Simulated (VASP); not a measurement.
Input of a VASP 6.6.1 run:

Contents of INCAR:

```
SYSTEM = GaN
PREC = Accurate ; ENCUT = 600
EDIFF = 1E-6 ; ISMEAR = 0
SIGMA = 0.01 ; LREAL = .FALSE.
LASPH = .TRUE. ; NELM = 120
ALGO = Normal ; ISIF = 2
LWAVE = .FALSE. ; LCHARG = .FALSE.
NBANDS = 26 ; GGA_COMPAT = .FALSE.
```

The input KPOINTS:

```
regular mesh
0
G
  7 7 4
  0 0 0
```

File POSCAR:

```
GaN
1.0
    3.1800000000      0.0000000000      0.0000000000
   -1.5900000000      2.7539600000      0.0000000000
    0.0000000000      0.0000000000      5.1660000000
Ga N
2 2
Direct
    0.3333333333      0.6666666667      0.0000000000
    0.6666666667      0.3333333333      0.5000000000
    0.3333333333      0.6666666667      0.3750000000
    0.6666666667      0.3333333333      0.8750000000
```

Potentials or basis: VASP PAW LDA potentials, release 64 (Ga_d, N).

The run is started by

```console
$ cat potpaw_LDA.64/Ga_d/POTCAR potpaw_LDA.64/N/POTCAR > POTCAR
$ mpirun -np 1 vasp_std > vasp.out
```

(1) Predict the band gap on the k mesh.

(2) Estimate the pressure.

(3) What does it give for the largest force?

Results:

(1) 1.99 eV.

(2) -3.5 GPa.

(3) 0.128 eV/Å.

Caveat: the cell stands under tension.

Time and hardware: the LDA single point behind this (4 atoms in its input) took 65 s on one MPI rank of Intel Xeon 8259CL. The host was shared with other jobs.
